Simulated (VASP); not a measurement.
Runs of VASP 6.6.1 on BiRu (CsCl type). The structure is that of space group Pm-3m (No. 221), or close to it. The cells are those of the table. 

```csv
cell,gap on the mesh (eV),pressure (GPa)
"a = 2.808 Å, 2 atoms",none,(a)
"a = 3.099 Å, 2 atoms",none,(b)
"a = 2.672 Å, 2 atoms",none,549.5
"a = 3.227 Å, 2 atoms",none,26.1
"a = 3.367 Å, 2 atoms",none,0.5
```

Alike in all rows: task single point; level r2SCAN; potentials or basis VASP PAW PBE potentials, release 64 (Ru_pv, Bi_d); no spin polarisation; k mesh 12 × 12 × 12; cutoff (eV) 550; smearing fermi-dirac 0.08 eV.

Task: Fill in the values left out.

Result: (a) 303.2; (b) 67.6.

Caveats: the PAW data sets were made with another functional, which shifts forces and pressure a little; spin-orbit coupling is left out, which moves the levels of the heavy elements; the cell stands under pressure (at least some runs).

A k mesh can miss the band edges, and the runs leave out spin-orbit coupling on Bi, Ru.

A gap of «none» marks levels without a gap at the run's occupations.

Time and hardware: 5 timed runs behind this (r2SCAN single point; inputs of 2 atoms) took 1.8 to 8.5 min of wall time each (median 3.2 min), on one MPI rank of Intel Xeon (Emerald Rapids) or Intel Xeon 8481C. Launch command: `mpirun -np 1 vasp_std > vasp.out`. The hosts were shared with other jobs, which can slow a run.
